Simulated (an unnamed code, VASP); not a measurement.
**NiO2 in VASP and in the unnamed code**

```
Ni O
1.0
     2.78334    0.00000    0.00000
    -1.39167    2.42249    0.00000
     0.00000    0.00000   10.84305
Ni O
2 4
Direct
  0.00000 0.00000 0.00000
  0.00000 0.00000 0.50000
  0.66667 0.33333 0.08609
  0.66667 0.33333 0.41391
  0.33333 0.66667 0.91391
  0.33333 0.66667 0.58609
```

Change from the starting cell: strain +0.0050 x Voigt [0, 1, 0, 0, 0, 0], atoms carried along.

Alike in both runs: task single point; functional PBEsol; k mesh 12 × 12 × 4; occupations gaussian, width 0.05 eV; no spin polarisation.

|  | VASP | unnamed code |
| --- | --- | --- |
| version | VASP 6.6.1 | unnamed code |
| potentials or method | VASP PAW PBE potentials, release 64 (Ni_sv_GW, O) | scalar-relativistic, plane waves, PAW |
| plane-wave cutoff (eV) | 700 | 420 |
| valence electrons in the cell | 60 | 60 |

|  | VASP | unnamed code | unnamed code less VASP |
| --- | --- | --- | --- |
| gap on the k mesh at the Fermi level (eV) | 1.13 | 1.13 | +0.008 |
| least direct gap on the mesh (eV) | 1.37 | 1.38 | +0.006 |
| pressure (GPa) | -0.9 | -0.9 | -0.01 |
| traceless stress, the component that is largest in VASP (GPa) | -0.66 | -0.84 | -0.183 |
| rms of the force components (eV/Å) | 0.015 | 0.031 | +0.0161 |

VASP's potentials were made for PBE, not for PBEsol. Atom by atom the forces differ by 0.020 eV/Å (rms over components).

How long it took:

|  | VASP | unnamed code |
| --- | --- | --- |
| wall time | not given | 46 s |
| run on | 1 core | 1 thread |
| processor | AMD EPYC 9R45 (Zen 5) | Intel Xeon at 2.5 GHz (Skylake/Cascade Lake) |
| launch command | `mpirun -np 1 vasp_std > vasp.out` | `dft run input.yaml --threads 1 --pin off --max-ram 2560MiB --backend cpu --events-out ev --progress --plain --runs-dir out` |

Each time is that of a single run on a host shared with other jobs, which can slow it. A run may also have computed things that aren't shown. The unnamed code was a development build.
